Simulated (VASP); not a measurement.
Runs of VASP 6.6.1 on Mn2ZnAs2. The structure is that of space group P-3m1 (No. 164), or close to it. The cells are those of the table. 

```csv
spin,cell,gap on the mesh (eV),pressure (GPa),largest force (eV/Å)
off,"a = 4.153, b = 4.153, c = 6.658 Å, angles 90.0, 90.0, 120.0°, 5 atoms",none,(a),2.00
off,"a = 4.332, b = 4.332, c = 6.945 Å, angles 90.0, 90.0, 120.0°, 5 atoms",none,-18.9,2.05
"collinear, antiferromagnetic start","a = 4.332, b = 4.332, c = 6.945 Å, angles 90.0, 90.0, 120.0°, 5 atoms",none,-8.7,0.66
off,"a = 4.231, b = 4.231, c = 6.784 Å, angles 90.0, 90.0, 120.0°, 5 atoms",none,-18.4,2.04
```

Alike in all rows: task single point; level PBE; potentials or basis VASP PAW PBE potentials, release 64 (Mn_pv, Zn, As); k mesh 12 × 12 × 6; cutoff (eV) 520; smearing gaussian 0.1 eV.

Problem. Estimate the missing entries.

Solution. (a) -17.2.

Caveats: the cell stands under tension; forces of over 1 eV/Å act on the atoms, so gaps and moduli don't describe the material at rest (at least some runs); the antiferromagnetic order is the one typed at the start, and another may lie lower (at least some runs).

A k mesh can miss the band edges, and the runs leave out spin-orbit coupling on As.

A gap of «none» marks levels without a gap at the run's occupations.

Timing: 4 timed runs behind this (PBE single point; inputs of 5 atoms) took 4.2 to 6 min of wall time each, on 1 to 2 MPI ranks of Intel Xeon 8481C or Intel Xeon Platinum 8559C (Emerald Rapids). Launch command of the longest: `mpirun -np 1 vasp_std > vasp.out`. The hosts were shared, so the times are rough.
